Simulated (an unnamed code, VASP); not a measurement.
Two plane-wave programs on GaAgC4N4

The input INCAR:

```
SYSTEM = GaAgC4N4
ALGO = Normal
EDIFF = 1E-6
EDIFFG = -0.04
ENCUT = 600
GGA = PE
IBRION = 2
ISIF = 3
ISMEAR = 0
LASPH = .True.
LCHARG = .False.
LREAL = .False.
LWAVE = .False.
NELM = 80
NSW = 90
PREC = Accurate
SIGMA = 0.1
```

Contents of KPOINTS:

```
k-points
0
Gamma
  4 4 4
  0 0 0
```

Contents of POSCAR:

```
GaAgC4N4
1.0
    5.9778846900      0.0000000000      0.0000000000
    0.0000000000      5.9778846900      0.0000000000
    0.0000000000      0.0000000000      5.9778846900
Ga Ag C N
1 1 4 4
Direct
    0.5000000000      0.5000000000      0.5000000000
    0.0000000000      0.0000000000      0.0000000000
    0.1952868500      0.1952868500      0.1952868500
    0.1952868500      0.8047131500      0.8047131500
    0.8047131500      0.1952868500      0.8047131500
    0.8047131500      0.8047131500      0.1952868500
    0.3082866500      0.3082866500      0.3082866500
    0.3082866500      0.6917133500      0.6917133500
    0.6917133500      0.3082866500      0.6917133500
    0.6917133500      0.6917133500      0.3082866500
```

Input for the unnamed code:

```yaml
crystal:
  lattice:
    - [5.97788469, 0.0, 0.0]
    - [0.0, 5.97788469, 0.0]
    - [0.0, 0.0, 5.97788469]
  atoms:
    - { symbol: Ga, position: [0.5, 0.5, 0.5] }
    - { symbol: Ag, position: [0.0, 0.0, 0.0] }
    - { symbol: C, position: [0.19528685, 0.19528685, 0.19528685] }
    - { symbol: C, position: [0.19528685, 0.80471315, 0.80471315] }
    - { symbol: C, position: [0.80471315, 0.19528685, 0.80471315] }
    - { symbol: C, position: [0.80471315, 0.80471315, 0.19528685] }
    - { symbol: "N", position: [0.30828665, 0.30828665, 0.30828665] }
    - { symbol: "N", position: [0.30828665, 0.69171335, 0.69171335] }
    - { symbol: "N", position: [0.69171335, 0.30828665, 0.69171335] }
    - { symbol: "N", position: [0.69171335, 0.69171335, 0.30828665] }
basis:
  ecutwfc: 420
kpoints:
  mp_grid: { grid: [4, 4, 4] }
hamiltonian:
  xc: pbe
scf:
  occupations: { method: gaussian, width: 0.1 }
  lower_state_search: "off"
output:
  forces: true
  stress: true
  eigenvalues: true
relax:
  adjacent_minimum: "off"
  f_tol: 0.04
  max_steps: 70
  cell: { stress_tol: 0.4 }
```

Alike in both runs: task relaxation of cell and atoms; functional PBE; k mesh 4 × 4 × 4; occupations gaussian, width 0.1 eV; no spin polarisation.

|  | VASP | unnamed code |
| --- | --- | --- |
| version | VASP 6.6.1 | unnamed code |
| potentials or method | VASP PAW PBE potentials, release 64 (Ga_d, Ag, C, N) | scalar-relativistic, plane waves, PAW |
| plane-wave cutoff (eV) | 600 | 420 |
| valence electrons in the cell | 60 | 68 |

The unnamed code gave:

- gap on the k mesh at the Fermi level, each at its own relaxed structure (eV): 4.30
- relaxed volume (Å³/atom): 21.87
- relaxed length of the cell vector where the two differ most in proportion (Å): 6.025

Q: Which values does VASP return?

A: gap on the k mesh at the Fermi level, each at its own relaxed structure (eV): 4.30; relaxed volume (Å³/atom): 22.03; relaxed length of the cell vector where the two differ most in proportion (Å): 6.039.

VASP's potentials hold 60 valence electrons a cell and the unnamed code's 68, so a difference there can come from the potentials and not from the codes.

Noted on VASP's run: the standard files for N, O and F lose accuracy on very short bonds.

How long it took:

- unnamed code: 45 s of wall time on 1 thread of an Intel Xeon Platinum 8175M (Skylake/Cascade Lake), started by `dft run input.yaml --threads 1 --pin off --max-ram 2560MiB --backend cpu --events-out ev --progress --plain --runs-dir out`.

Each run was timed once on a host shared with other jobs, which can slow it. The unnamed code's time covers its whole relaxation, of 5 steps. The unnamed code was a development build. These times show the scale of the cost.
